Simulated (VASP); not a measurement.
# Rb (Pm-3m) in VASP: a series of runs

Rb is run at these levels: PBEsol; tasks: single point, relaxation of cell and atoms.

All numbers are computed with VASP 6.6.1; they aren't measurements. Logs are shortened: lines on timing, memory, paths and dates and some standing lists are left out, and cuts for length are marked.

### Step 1. The cell of the first run

Symmetry: Pm-3m, No. 221, cubic system. Conventional cell: a = 3.966 Å, b = 3.966 Å, c = 3.966 Å, α = 90.00°, β = 90.00°, γ = 90.00°. Rb (site symmetry m-3m) has 6 Rb at 3.97 Å within 5.2 Å.

This isn't the form of Rb at room conditions, which is bcc.

### Step 2. Single point, PBEsol

The input, INCAR:

```
PREC     = Accurate       # precision mode
ENCUT    = 520            # plane-wave cutoff, eV
EDIFF    = 1E-6           # SCF threshold, eV
ISMEAR   = -1             # smearing method
SIGMA    = 0.05           # smearing width, eV
LREAL    = False          # projectors in reciprocal space
LASPH    = True           # aspherical terms in the spheres
NELM     = 100            # most SCF steps
ALGO     = Normal         # electronic algorithm
ISIF     = 2              # what is computed and relaxed
LWAVE    = False          # write WAVECAR
LCHARG   = False          # write CHGCAR
GGA      = PS             # functional
NBANDS   = 10             # bands
```

The input, KPOINTS:

```
regular mesh
0
Gamma
  10 10 10
```

The input, POSCAR:

```
Rb
1.0
    3.9656925273      0.0000000000      0.0000000000
    0.0000000000      3.9656925273      0.0000000000
    0.0000000000      0.0000000000      3.9656925273
Rb
1
Direct
    0.0000000000      0.0000000000      0.0000000000
```

Potentials or basis: VASP PAW PBE potentials, release 64 (Rb_sv).

Started as:

```console
$ cat potpaw_PBE.64/Rb_sv/POTCAR > POTCAR
$ mpirun -np 1 vasp_std > vasp.out
```

OUTCAR:

```text
PREC = Accurate
   ENCUT = 520
   EDIFF = 1E-6
   ISMEAR = -1
   LREAL = False
   LASPH = True
   NELM = 100
   ISIF = 2
   GGA = PS

 ion  position               nearest neighbor table
   1  0.000  0.000  0.000-

  LATTYP: Found a simple cubic cell.
 ALAT       =     3.9656925273

  Lattice vectors:

 A1 = (   3.9656925273,   0.0000000000,   0.0000000000)
 A2 = (   0.0000000000,   3.9656925273,   0.0000000000)
 A3 = (   0.0000000000,   0.0000000000,   3.9656925273)

Analysis of symmetry for initial positions (statically):
=====================================================================
 Subroutine PRICEL returns:
 Original cell was already a primitive cell.

 Routine SETGRP: Setting up the symmetry group for a
 simple cubic supercell.

 Subroutine GETGRP returns: Found 48 space group operations
 (whereof 48 operations were pure point group operations)
 out of a pool of 48 trial point group operations.

The static configuration has the point symmetry O_h .

Analysis of symmetry for dynamics (positions and initial velocities):
=====================================================================
 Subroutine PRICEL returns:
 Original cell was already a primitive cell.

 Routine SETGRP: Setting up the symmetry group for a
 simple cubic supercell.

 Subroutine GETGRP returns: Found 48 space group operations
 (whereof 48 operations were pure point group operations)
 out of a pool of 48 trial point group operations.

The dynamic configuration has the point symmetry O_h .

 Subroutine INISYM returns: Found 48 space group operations
 (whereof 48 operations are pure point group operations),
 and found     1 'primitive' translations

----------------------------------------------------------------------------------------

                                     Primitive cell

  volume of cell :      62.3673

  direct lattice vectors                    reciprocal lattice vectors
     3.965692527  0.000000000  0.000000000     0.252162767  0.000000000  0.000000000
     0.000000000  3.965692527  0.000000000     0.000000000  0.252162767  0.000000000
     0.000000000  0.000000000  3.965692527     0.000000000  0.000000000  0.252162767

  length of vectors
     3.965692527  3.965692527  3.965692527     0.252162767  0.252162767  0.252162767

  position of ions in fractional coordinates (direct lattice)
     0.000000000  0.000000000  0.000000000

  ion indices of the primitive-cell ions
   primitive index   ion index
                 1           1

----------------------------------------------------------------------------------------

 KPOINTS: regular mesh

Automatic generation of k-mesh.
 Grid dimensions read from file:
 generate k-points for:   10   10   10

 Generating k-lattice:

  Cartesian coordinates                     Fractional coordinates (reciprocal lattice)
     0.025216277  0.000000000  0.000000000     0.100000000  0.000000000  0.000000000
     0.000000000  0.025216277  0.000000000     0.000000000  0.100000000  0.000000000
     0.000000000  0.000000000  0.025216277     0.000000000  0.000000000  0.100000000

  Length of vectors
     0.025216277  0.025216277  0.025216277

  Shift w.r.t. Gamma in fractional coordinates (k-lattice)
     0.000000000  0.000000000  0.000000000

 Subroutine IBZKPT returns following result:
 ===========================================

 Found     56 irreducible k-points:

 Following reciprocal coordinates:
            Coordinates               Weight
  0.000000  0.000000  0.000000      1.000000
  0.100000  0.000000  0.000000      6.000000
  0.200000  0.000000  0.000000      6.000000
  0.300000  0.000000  0.000000      6.000000
  0.400000  0.000000  0.000000      6.000000
  0.500000  0.000000  0.000000      3.000000
[... 16 lines left out ...]
  0.200000  0.100000  0.100000     24.000000
  0.300000  0.100000  0.100000     24.000000
 [... further k-points ...]
   k-points           NKPTS =     56   k-points in BZ     NKDIM =     56   number of bands    NBANDS=     10
   number of dos      NEDOS =    301   number of ions     NIONS =      1
   total plane-waves  NPLWV =  27000
   dimension x,y,z NGX =    30 NGY =   30 NGZ =   30
   dimension x,y,z NGXF=    60 NGYF=   60 NGZF=   60
   ions per type =               1
   NGX,Y,Z   is equivalent  to a cutoff of  12.58, 12.58, 12.58 a.u.
   NGXF,Y,Z  is equivalent  to a cutoff of  25.15, 25.15, 25.15 a.u.
 SYSTEM =  unknown system
   PREC   = accura    normal or accurate (medium, high low for compatibility)
   ISTART =      0    job   : 0-new  1-cont  2-samecut
   ICHARG =      2    charge: 1-file 2-atom 10-const
   ISPIN  =      1    spin polarized calculation?
   LNONCOLLINEAR =      F non collinear calculations
   LSORBIT =      F    spin-orbit coupling
   LASPH  =      T    aspherical Exc in radial PAW
   ENCUT  =  520.0 eV  38.22 Ry    6.18 a.u.   7.37  7.37  7.37*2*pi/ulx,y,z
   NELM   =    100;   NELMIN=  2; NELMDL= -5     # of ELM steps
   EDIFF  = 0.1E-05   stopping-criterion for ELM
   LREAL  =      F    real-space projection
   EDIFFG = 0.1E-04   stopping-criterion for IOM
   NSW    =      0    number of steps for IOM
   IBRION =     -1    ionic relax: 0-MD 1-quasi-New 2-CG
   NFREE  =      0    steps in history (QN), initial steepest desc. (CG)
   ISIF   =      2    stress and relaxation
   ISYM   =      2    0-nonsym 1-usesym 2-fastsym
   POTIM  = 0.5000    time-step for ionic-motion
   TEBEG  =    0.0;   TEEND  =   0.0 temperature during run
   PSTRESS=    0.0 pullay stress
   NELECT =       9.0000    total number of electrons
   NUPDOWN=      -1.0000    fix difference up-down
   EMIN   =  10.00;   EMAX   =-10.00  energy-range for DOS
   EFERMI =   0.00;   METHOD = LEGACY
   ISMEAR =    -1;   SIGMA  =   0.05  broadening in eV -4-tet -1-fermi 0-gaus
   EFERMI_NEDOS =   21; number of points for ismear=-14 and -15
   IALGO  =     38    algorithm
   IMIX   =      4    mixing-type and parameters
     AMIX     =   0.40;   BMIX     =  1.00
     AMIX_MAG =   1.60;   BMIX_MAG =  1.00
  volume/ion in A,a.u.               =      62.37       420.88
  Fermi-wavevector in a.u.,A,eV,Ry     =   0.858690  1.622690 10.032246  0.737349
  Thomas-Fermi vector in A             =   1.975933
   LORBIT       =      0    0 simple, 1 ext, 2 COOP (PROOUT), +10 PAW based schemes
   GGA     = PS    functional components
   LHFCALC =     F    Hartree Fock is set to
   AEXX    =    0.0000 exact exchange contribution
   IVDW    =     0    specifies the selected vdW correction
   LEPSILON=     F    determine dielectric tensor
   LRPA    =     F    only Hartree local field effects (RPA)
 non-spin polarized calculation
  energy-cutoff  :      520.00
  volume of cell :       62.37
 maximum number of plane-waves:      1743
 NGX is ok and might be reduce to    30

 number of electron       9.0000001 magnetization

 Free energy of the ion-electron system (eV)
  ---------------------------------------------------
  ext. energy  EPLUGINS =         0.00000000
  ---------------------------------------------------
  free energy    TOTEN  =        -0.78966829 eV

  energy without entropy =       -0.78182008  energy(sigma->0) =       -0.78574419

 E-fermi :   1.0197     XC(G=0):  -6.5574

 val. band max:        1.0189895052   @ k =   0.5000   0.1000   0.0000
 cond. band min:       1.0230682464   @ k =   0.4000   0.3000   0.0000
 fundamental gap:      0.0040787412
 Fermi energy:         1.0196786633

 k-point     1 :       0.0000    0.0000    0.0000
  band No.  band energies     occupation
      1     -28.0201      2.00000
      2     -11.9211      2.00000
      3     -11.9211      2.00000
      4     -11.9211      2.00000
      5      -1.5091      2.00000
      6       3.1713      0.00000
      7       3.1713      0.00000
      8       8.1586      0.00000
      9       8.1587      0.00000
     10       8.1591      0.00000

 k-point     2 :       0.1000    0.0000    0.0000
  band No.  band energies     occupation
      1     -28.0172      2.00000
      2     -11.9694      2.00000
      3     -11.9170      2.00000
      4     -11.9170      2.00000
      5      -1.3737      2.00000
      6       3.2117      0.00000
      7       3.2296      0.00000
      8       7.4899      0.00000
      9       7.4899      0.00000
     10       8.1158      0.00000

 k-point     3 :       0.2000    0.0000    0.0000
  band No.  band energies     occupation
      1     -28.0096      2.00000
      2     -12.0924      2.00000
      3     -11.9061      2.00000
      4     -11.9061      2.00000
      5      -0.9904      2.00000
      6       3.1913      0.00000
      7       3.3938      0.00000
      8       6.7261      0.00000
      9       6.7261      0.00000
     10       7.5042      0.00000

 k-point     4 :       0.3000    0.0000    0.0000
  band No.  band energies     occupation
      1     -28.0001      2.00000
      2     -12.2384      2.00000
      3     -11.8927      2.00000
      4     -11.8927      2.00000
      5      -0.4127      2.00000
      6       2.8149      0.00000
      7       3.6256      0.00000
      8       6.1293      0.00000
      9       6.1293      0.00000
     10       7.6385      0.00000
[... 222 lines left out ...]
 k-point    22 :       0.1000    0.1000    0.1000
  band No.  band energies     occupation
      1     -28.0114      2.00000
      2     -11.9681      2.00000
      3     -11.9567      2.00000
      4     -11.9567      2.00000
      5      -1.1080      2.00000
      6       3.3314      0.00000
      7       3.3314      0.00000
      8       6.4685      0.00000
      9       7.2405      0.00000
     10       7.2405      0.00000

 k-point    23 :       0.2000    0.1000    0.1000
  band No.  band energies     occupation
      1     -28.0038      2.00000
      2     -12.0825      2.00000
      3     -11.9519      2.00000
      4     -11.9453      2.00000
      5      -0.7351      2.00000
      6       3.3434      0.00000
      7       3.4919      0.00000
      8       5.9025      0.00000
      9       6.4104      0.00000
     10       7.3227      0.00000

 k-point    24 :       0.3000    0.1000    0.1000
  band No.  band energies     occupation
      1     -27.9944      2.00000
      2     -12.2264      2.00000
      3     -11.9375      2.00000
      4     -11.9311      2.00000
      5      -0.1738      2.00000
      6       2.9404      0.00000
      7       3.7311      0.00000
      8       5.7219      0.00000
      9       5.7596      0.00000
     10       7.4828      0.00000

 [... further k-points ...]

------------------------ aborting loop because EDIFF is reached ----------------------------------------

  FORCE on cell =-STRESS in cart. coord.  units (eV):
  Direction    XX          YY          ZZ          XY          YZ          ZX
  --------------------------------------------------------------------------------------
  -------------------------------------------------------------------------------------
  Total        0.7825976      0.7825976      0.7825976     -0.0000000     -0.0000000      0.0000000
  in kB       20.1044394     20.1044394     20.1044394     -0.0000000     -0.0000000      0.0000000
  external PRESSURE =      20.1044394 kB  Pullay stress =       0.0000000 kB

 VOLUME and BASIS-vectors are now :
 -----------------------------------------------------------------------------
  energy-cutoff  :      520.00
  volume of cell :       62.37
      direct lattice vectors                 reciprocal lattice vectors
     3.965692527  0.000000000  0.000000000     0.252162767  0.000000000  0.000000000
     0.000000000  3.965692527  0.000000000     0.000000000  0.252162767  0.000000000
     0.000000000  0.000000000  3.965692527     0.000000000  0.000000000  0.252162767

 POSITION                                       TOTAL-FORCE (eV/Angst)
 -----------------------------------------------------------------------------------
      0.00000      0.00000      0.00000         0.000000      0.000000      0.000000
 -----------------------------------------------------------------------------------
    total drift:                                0.000000      0.000000     -0.000000

  FREE ENERGIE OF THE ION-ELECTRON SYSTEM (eV)
  ---------------------------------------------------
  free  energy   TOTEN  =        -0.7896682946 eV

  energy  without entropy=       -0.7818200766  energy(sigma->0) =       -0.78574419
```

It took 10 s on 1 thread of Intel Xeon 6975P-C (Granite Rapids), shared host; peak memory 0.17 GiB.

Results:

- Free energy: -0.7897 eV
- Pressure: 2.0 GPa
- Band gap on the k mesh: zero (an odd number of electrons rules out a gap without spin polarisation)

Caveat: the PAW data sets were made with another functional, which shifts forces and pressure a little.

### Step 3. Relaxation of cell and atoms, PBEsol, target pressure 2 GPa, at which the enthalpy is minimised

The input, INCAR:

```
SYSTEM = Rb
  PREC = Accurate
  ENCUT = 600
  EDIFF = 1E-6
  ISMEAR = -1
  SIGMA = 0.05
  LREAL = .FALSE.
  LASPH = .TRUE.
  NELM = 60
  ALGO = Normal
  ISIF = 3
  LWAVE = .FALSE.
  LCHARG = .FALSE.
  GGA = PS
  IBRION = 2
  NSW = 32
  EDIFFG = -0.005
  PSTRESS = 20.0
```

The input, KPOINTS:

```
Automatic mesh
0
G
  10 10 10
  0 0 0
```

POSCAR is that of step 2.

Potentials or basis: VASP PAW PBE potentials, release 64 (Rb_sv).

Started as:

```console
$ cat potpaw_PBE.64/Rb_sv/POTCAR > POTCAR
$ mpirun -np 1 vasp_std > vasp.out
```

OUTCAR:

```text
SYSTEM = Rb
   PREC = Accurate
   ENCUT = 600
   EDIFF = 1E-6
   ISMEAR = -1
   LREAL = .FALSE.
   LASPH = .TRUE.
   NELM = 60
   ISIF = 3
   GGA = PS
   IBRION = 2
   NSW = 32
   EDIFFG = -0.005
   PSTRESS = 20.0

 ion  position               nearest neighbor table
   1  0.000  0.000  0.000-

  LATTYP: Found a simple cubic cell.
 ALAT       =     3.9656925273

  Lattice vectors:

[... 447 lines left out ...]

 [... further k-points ...]

------------------------ aborting loop because EDIFF is reached ----------------------------------------

  FORCE on cell =-STRESS in cart. coord.  units (eV):
  Direction    XX          YY          ZZ          XY          YZ          ZX
  --------------------------------------------------------------------------------------
  -------------------------------------------------------------------------------------
  Total        0.7798877      0.7798877      0.7798877     -0.0000000     -0.0000000      0.0000000
  in kB       20.0348254     20.0348254     20.0348254     -0.0000000     -0.0000000      0.0000000
  external PRESSURE =       0.0348254 kB  Pullay stress =      20.0000000 kB

 VOLUME and BASIS-vectors are now :
 -----------------------------------------------------------------------------
  energy-cutoff  :      600.00
  volume of cell :       62.37
      direct lattice vectors                 reciprocal lattice vectors
     3.965692527  0.000000000  0.000000000     0.252162767  0.000000000  0.000000000
     0.000000000  3.965692527  0.000000000     0.000000000  0.252162767  0.000000000
     0.000000000  0.000000000  3.965692527     0.000000000  0.000000000  0.252162767

 POSITION                                       TOTAL-FORCE (eV/Angst)
 -----------------------------------------------------------------------------------
      0.00000      0.00000      0.00000         0.000000      0.000000      0.000000
 -----------------------------------------------------------------------------------
    total drift:                                0.000000     -0.000000      0.000000

  FREE ENERGIE OF THE ION-ELECTRON SYSTEM (eV)
  ---------------------------------------------------
  free  energy   TOTEN  =        -0.7896844058 eV

  energy  without entropy=       -0.7818364451  energy(sigma->0) =       -0.78576043

  enthalpy is  TOTEN    =        -0.0111522946 eV   P V=        0.7785321112

 reached required accuracy - stopping structural energy minimisation
```

It took 7.8 s on 1 thread of Intel Xeon 6975P-C (Granite Rapids), shared host; peak memory 0.18 GiB.

What came out:

```
Free energy             : -0.7897 eV
Pressure after relaxing : 2.0 GPa
Band gap on the k mesh  : zero (an odd number of electrons rules out a gap without spin polarisation)
```

Final structure:
```
Rb
1.0
     3.96569    0.00000    0.00000
     0.00000    3.96569    0.00000
     0.00000    0.00000    3.96569
Rb
1
Direct
  0.00000 0.00000 0.00000
```

Caveat: the cell is relaxed towards a set pressure, so the run minimises the enthalpy, not the energy; the PAW data sets were made with another functional, which shifts forces and pressure a little.

[end of part 1 of 2]
